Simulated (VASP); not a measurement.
Here is a VASP 6.6.1 calculation.

INCAR

```
PREC = Accurate
ENCUT = 600
EDIFF = 1E-6
ISMEAR = 0
SIGMA = 0.1
LREAL = F
LASPH = T
NELM = 60
ALGO = Normal
ISIF = 3
LWAVE = F
LCHARG = F
GGA = PE
IBRION = 2
NSW = 100
EDIFFG = -0.01
```

File KPOINTS:

```
Automatic mesh
0
Gamma
  12 12 4
```

The input POSCAR:

```
Sn4C
1.0
    3.5062210933      0.0000000000      0.0000000000
   -1.7531105466      3.0364765380      0.0000000000
    0.0000000000      0.0000000000     10.7390187534
Sn C
4 1
Direct
    0.3333333333      0.6666666667      0.8745827093
    0.3333333333      0.6666666667      0.3846128353
    0.6666666667      0.3333333333      0.1254172907
    0.6666666667      0.3333333333      0.6153871647
    0.0000000000      0.0000000000      0.0000000000
```

Potentials or basis: VASP PAW PBE potentials, release 64 (Sn_d, C).

The run is started by

```console
$ cat potpaw_PBE.64/Sn_d/POTCAR potpaw_PBE.64/C/POTCAR > POTCAR
$ mpirun -np 1 vasp_std > vasp.out
```

(1) What does it give for the band gap on the k mesh?

(2) What does it give for the relaxed cell?

(3) Estimate the relaxed volume.

(4) What does it give for the space group after relaxing (to 0.1 Å)?

## Answers

(1) zero (bands 30 and 31 overlap by 5.14 eV).

(2) a = 3.466 Å, b = 3.466 Å, c = 10.966 Å, α = 90.00°, β = 90.00°, γ = 120.00°.

(3) 22.82 Å³/atom.

(4) P-3m1 (No. 164).

Caveat: spin-orbit coupling is left out, which moves the levels of the heavy elements.

The PBE cell relaxation behind this (5 atoms in its input) took 1.8 h of wall time on one MPI rank of Intel Xeon 8259CL. The host was shared, so the time is rough.
